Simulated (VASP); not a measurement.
Crystal: Gd.

```xyz
2
Lattice="3.6290 0.0000 0.0000 -1.8145 3.1428 0.0000 0.0000 0.0000 5.7960" Properties=species:S:1:pos:R:3 pbc="T T T"
Gd    0.0000    2.0952    1.4490
Gd    1.8145    1.0476    4.3470
```

Base run:

| Property | Result |
| --- | --- |
| Program | VASP 6.6.1 |
| Functional | PBE |
| Potentials or basis | VASP PAW PBE potentials, release 64 (Gd) |
| Cutoff | 520 eV |
| k mesh | 9 × 9 × 5 |
| Occupations | fermi-dirac, width 0.1 eV |
| Spin | collinear spin, ferromagnetic start |
| Starting moments | [5.295, 5.295] μB |
| Fixed moment | 10.59 μB |
| Hubbard terms | Gd f U = 6.4 eV |

Its results: pressure 5.0 GPa; site moments Gd +6.31 μB.

**Question.** The run is repeated on the same cell with these changes: fixed moment from 10.59 μB to 15.88 μB; moments at the start from [5.3, 5.3] to [7.94, 7.94]. What comes out?

**Answer.** Pressure 1.3 GPa; site moments Gd +7.16 μB.

Caveats: the total moment is fixed, so each spin has its own Fermi level and the state may be an excited one; the cell stands under pressure (at least some runs).

Of two timed runs behind this (PBE+U single point; inputs of 2 atoms), the shorter took 5.9 min of wall time and the longer 6.1 min, on one MPI rank of Intel Xeon Platinum 8175M (Skylake/Cascade Lake). Launch command: `mpirun -np 1 vasp_std > vasp.out`. The hosts were shared with other jobs.
